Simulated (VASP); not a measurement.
**Ti6Mo: single point with PBE**

Ti6Mo:

```xyz
7
Lattice="5.3853 0.0000 0.0000 0.0000 5.3853 0.0000 0.0000 0.0000 4.9771" Properties=species:S:1:pos:R:3 pbc="T T T"
Ti    0.0000    2.6926    0.0000
Ti    2.6926    0.0000    0.0000
Ti    3.6865    0.0000    2.4885
Ti    1.6988    0.0000    2.4885
Ti    0.0000    3.6865    2.4885
Ti    0.0000    1.6988    2.4885
Mo    2.6926    2.6926    0.0000
```

The cell was generated, and may not be a known phase.

```json
{
  "Program": "VASP 6.6.1",
  "Task": "single point",
  "Functional": "PBE",
  "Potentials or basis": "VASP PAW PBE potentials, release 64 (Ti_sv, Mo_sv)",
  "Cutoff": "500 eV",
  "k mesh": "3 × 3 × 5",
  "Occupations": "gaussian, width 0.2 eV",
  "Spin": "no spin polarisation",
  "Dipole correction": "no",
  "Further INCAR settings": "ALGO = Normal; EDIFF = 1e-06; NBANDS = 52"
}
```

```json
{"Pressure": "0.6 GPa", "Largest force": "0.459 eV/Å", "Band gap on the k mesh": "zero (bands 43 and 44 overlap by 0.35 eV)"}
```

Forces in eV/Å, atoms in the order of the input:
```
Ti   0.000  0.000  0.000
Ti   0.000  0.000  0.000
Ti   0.459  0.000  0.000
Ti  -0.459  0.000  0.000
Ti   0.000  0.459  0.000
Ti   0.000 -0.459  0.000
Mo   0.000  0.000  0.000
```

Stress tensor (GPa, compression positive):
```
 0.95  0.00  0.00
 0.00  0.95  0.00
 0.00  0.00 -0.14
```

Levels at points of the mesh, in eV from the Fermi level:
```csv
k point,band 41,band 42,band 43,band 44,band 45,band 46
"(0.00, 0.00, 0.00)",-0.09,0.11,0.11,0.15,0.82,0.92
```

Wall time 90 s on 1 thread of Intel(R) Xeon(R) Processor (Emerald Rapids), on a shared host, peak memory 0.24 GiB.

Caveat: the k points lie up to 0.39 Å⁻¹ apart; atoms lie so close that the PAW spheres overlap strongly, which falsifies energies and pressures.
